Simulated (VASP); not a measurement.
# W (Im-3m) in VASP: relaxation of cell and atoms with PBE

Aim: the relaxation of cell and atoms of W with PBE.

All numbers are computed with VASP 6.6.1; they aren't measurements. Logs are shortened: lines on timing, memory, paths and dates and some standing lists are left out, and cuts for length are marked.

## Step 1: The cell of the first run

The structure is cubic, space group Im-3m (No. 229). The conventional cell has a = 3.185 Å, b = 3.185 Å, c = 3.185 Å, α = 90.00°, β = 90.00°, γ = 90.00°. Within 3.6 Å of W (site symmetry m-3m) lie 14 W at 2.76 to 3.19 Å.

## Step 2: Relaxation of cell and atoms, PBE

INCAR reads:

```
  PREC = Accurate
  ENCUT = 500
  EDIFF = 1E-7
  ISMEAR = 0
  SIGMA = 0.1
  LREAL = False
  LASPH = True
  NELM = 120
  ALGO = Normal
  ISIF = 3
  LWAVE = False
  LCHARG = False
  GGA = PE
  IBRION = 2
  NSW = 100
  EDIFFG = -0.002
  GGA_COMPAT = False
  NELMIN = 4
```

KPOINTS reads:

```
Automatic mesh
0
Gamma
  18 18 18
```

POSCAR reads:

```
W
1.0
   -1.5925604097      1.5925604097      1.5925604097
    1.5925604097     -1.5925604097      1.5925604097
    1.5925604097      1.5925604097     -1.5925604097
W
1
Direct
    0.0000000000      0.0000000000      0.0000000000
```

Potentials or basis: VASP PAW PBE potentials, release 64 (W_sv).

Command:

```console
> cat potpaw_PBE.64/W_sv/POTCAR > POTCAR
> mpirun -np 1 vasp_std > vasp.out
```

OUTCAR:

```text
PREC = Accurate
   ENCUT = 500
   EDIFF = 1E-7
   ISMEAR = 0
   LREAL = False
   LASPH = True
   NELM = 120
   ISIF = 3
   GGA = PE
   IBRION = 2
   NSW = 100
   EDIFFG = -0.002
   NELMIN = 4

 ion  position               nearest neighbor table
   1  0.000  0.000  0.000-

  LATTYP: Found a body centered cubic cell.
 ALAT       =     3.1851208194

  Lattice vectors:

 A1 = (  -1.5925604097,   1.5925604097,   1.5925604097)
 A2 = (   1.5925604097,  -1.5925604097,   1.5925604097)
 A3 = (   1.5925604097,   1.5925604097,  -1.5925604097)

Analysis of symmetry for initial positions (statically):
=====================================================================
 Subroutine PRICEL returns:
 Original cell was already a primitive cell.

 Routine SETGRP: Setting up the symmetry group for a
 body centered cubic supercell.

 Subroutine GETGRP returns: Found 48 space group operations
 (whereof 48 operations were pure point group operations)
 out of a pool of 48 trial point group operations.

The static configuration has the point symmetry O_h .

Analysis of symmetry for dynamics (positions and initial velocities):
=====================================================================
 Subroutine PRICEL returns:
 Original cell was already a primitive cell.

 Routine SETGRP: Setting up the symmetry group for a
 body centered cubic supercell.

 Subroutine GETGRP returns: Found 48 space group operations
 (whereof 48 operations were pure point group operations)
 out of a pool of 48 trial point group operations.

The dynamic configuration has the point symmetry O_h .

 Subroutine INISYM returns: Found 48 space group operations
 (whereof 48 operations are pure point group operations),
 and found     1 'primitive' translations

----------------------------------------------------------------------------------------

                                     Primitive cell

  volume of cell :      16.1565

  direct lattice vectors                    reciprocal lattice vectors
    -1.592560410  1.592560410  1.592560410     0.000000000  0.313959833  0.313959833
     1.592560410 -1.592560410  1.592560410     0.313959833  0.000000000  0.313959833
     1.592560410  1.592560410 -1.592560410     0.313959833  0.313959833  0.000000000

  length of vectors
     2.758395544  2.758395544  2.758395544     0.444006254  0.444006254  0.444006254

[... 91 lines left out ...]
   EMIN   =  10.00;   EMAX   =-10.00  energy-range for DOS
   EFERMI =   0.00;   METHOD = LEGACY
   ISMEAR =     0;   SIGMA  =   0.10  broadening in eV -4-tet -1-fermi 0-gaus
   EFERMI_NEDOS =   21; number of points for ismear=-14 and -15
   IALGO  =     38    algorithm
   IMIX   =      4    mixing-type and parameters
     AMIX     =   0.40;   BMIX     =  1.00
     AMIX_MAG =   1.60;   BMIX_MAG =  1.00
  volume/ion in A,a.u.               =      16.16       109.03
  Fermi-wavevector in a.u.,A,eV,Ry     =   1.560756  2.949401 33.143226  2.435958
  Thomas-Fermi vector in A             =   2.663921
   LORBIT       =      0    0 simple, 1 ext, 2 COOP (PROOUT), +10 PAW based schemes
   GGA     = PE    functional components
   LHFCALC =     F    Hartree Fock is set to
   AEXX    =    0.0000 exact exchange contribution
   IVDW    =     0    specifies the selected vdW correction
   LEPSILON=     F    determine dielectric tensor
   LRPA    =     F    only Hartree local field effects (RPA)
 conjugate gradient relaxation of ions
 non-spin polarized calculation
 Gauss-broadening in eV      SIGMA  =   0.10
  energy-cutoff  :      500.00
  volume of cell :       16.16
 maximum number of plane-waves:       426
   NGX =  9   NGY =  9   NGZ =  9

--------------------------------------- Ionic step        1  -------------------------------------------

 number of electron      14.0000000 magnetization

 Free energy of the ion-electron system (eV)
  ---------------------------------------------------
  ext. energy  EPLUGINS =         0.00000000
  ---------------------------------------------------
  free energy    TOTEN  =       -12.95112709 eV

  energy without entropy =      -12.94754569  energy(sigma->0) =      -12.94933639

------------------------ aborting loop because EDIFF is reached ----------------------------------------

  FORCE on cell =-STRESS in cart. coord.  units (eV):
  Direction    XX          YY          ZZ          XY          YZ          ZX
  --------------------------------------------------------------------------------------
  -------------------------------------------------------------------------------------
  Total        0.0042017      0.0042017      0.0042017     -0.0000000     -0.0000000      0.0000000
  in kB        0.4166706      0.4166706      0.4166706     -0.0000000     -0.0000000      0.0000000
  external PRESSURE =       0.4166706 kB  Pullay stress =       0.0000000 kB
[... 57 lines left out ...]
--------------------------------------- Ionic step        3  -------------------------------------------

 number of electron      14.0000000 magnetization

 Free energy of the ion-electron system (eV)
  ---------------------------------------------------
  ext. energy  EPLUGINS =         0.00000000
  ---------------------------------------------------
  free energy    TOTEN  =       -12.95112727 eV

  energy without entropy =      -12.94754520  energy(sigma->0) =      -12.94933624

 E-fermi :  11.1671     XC(G=0): -13.5319

 val. band max:       11.1629293944   @ k =  -0.2778   0.3333   0.2222
 cond. band min:      11.1793282387   @ k =   0.5000   0.5000   0.2222
 fundamental gap:      0.0163988443
 Fermi energy:        11.1671050929

 k-point     1 :       0.0000    0.0000    0.0000
  band No.  band energies     occupation
      1     -63.0355      2.00000
      2     -26.6254      2.00000
      3     -26.6254      2.00000
      4     -26.6254      2.00000
      5       1.6372      2.00000
      6       9.9736      2.00000
      7       9.9736      2.00000
      8       9.9736      2.00000
      9      13.3866      0.00000
     10      13.3866      0.00000
     11      25.6410      0.00000
[... 309 lines left out ...]
 k-point    24 :       0.3889    0.1111    0.0000
  band No.  band energies     occupation
      1     -62.9124      2.00000
      2     -27.7595      2.00000
      3     -27.0522      2.00000
      4     -26.6850      2.00000
      5       5.4427      2.00000
      6       7.8405      2.00000
      7      10.5528      2.00000
      8      13.1523      0.00000
      9      14.4436      0.00000
     10      17.4306      0.00000
     11      21.8220      0.00000

 [... further k-points ...]
[... 5 lines left out ...]
  --------------------------------------------------------------------------------------
  -------------------------------------------------------------------------------------
  Total        0.0007439      0.0007439      0.0007439      0.0000000      0.0000000      0.0000000
  in kB        0.0737598      0.0737598      0.0737598      0.0000000      0.0000000      0.0000000
  external PRESSURE =       0.0737598 kB  Pullay stress =       0.0000000 kB
[... 16 lines left out ...]
  FREE ENERGIE OF THE ION-ELECTRON SYSTEM (eV)
  ---------------------------------------------------
  free  energy   TOTEN  =       -12.9511272747 eV

  energy  without entropy=      -12.9475452022  energy(sigma->0) =      -12.94933624

 reached required accuracy - stopping structural energy minimisation
```

OSZICAR:

```text
N       E                     dE             d eps       ncg     rms          rms(c)
DAV:   1     0.741684442289E+02    0.74168E+02   -0.77971E+03  4298   0.141E+03
DAV:   2    -0.120891402635E+02   -0.86258E+02   -0.83307E+02  4614   0.327E+02
[... 18 lines left out ...]
   2 F= -.12951123E+02 E0= -.12949331E+02  d E =0.378041E-05
       N       E                     dE             d eps       ncg     rms          rms(c)
DAV:   1    -0.129511605605E+02   -0.37245E-04   -0.79141E-04  4416   0.444E-01    0.742E-02
DAV:   2    -0.129511310133E+02    0.29547E-04   -0.43108E-05  4401   0.894E-02    0.169E-02
DAV:   3    -0.129511265101E+02    0.45032E-05   -0.13827E-05  4503   0.490E-02    0.132E-02
DAV:   4    -0.129511272852E+02   -0.77507E-06   -0.33203E-07  4401   0.773E-03    0.161E-03
DAV:   5    -0.129511272747E+02    0.10459E-07   -0.24606E-08  2232   0.208E-03
   3 F= -.12951127E+02 E0= -.12949336E+02  d E =-.183044E-06
```

Run time: 67 s. Hardware: 1 thread of Intel Xeon 8481C, shared host; peak memory 0.15 GiB.

What came out:

| Quantity | Value |
| --- | --- |
| Free energy | -12.9511 eV |
| Relaxed volume | 16.16 Å³/atom |
| Relaxed cell | a = 2.758 Å, b = 2.758 Å, c = 2.758 Å, α = 109.47°, β = 109.47°, γ = 109.47° |
| Space group after relaxing (to 0.1 Å) | Im-3m (No. 229) |
| Energy gained by relaxing | 0.0 meV/atom |
| Ionic steps | 3 |
| Pressure after relaxing | 0.0 GPa |
| Band gap on the k mesh | zero (bands 7 and 8 overlap by 6.23 eV) |

Final structure:
```
W
1.0
    -1.59262    1.59262    1.59262
     1.59262   -1.59262    1.59262
     1.59262    1.59262   -1.59262
W
1
Direct
  0.00000 0.00000 0.00000
```

Caveat: spin-orbit coupling is left out, which moves the levels of the heavy elements.
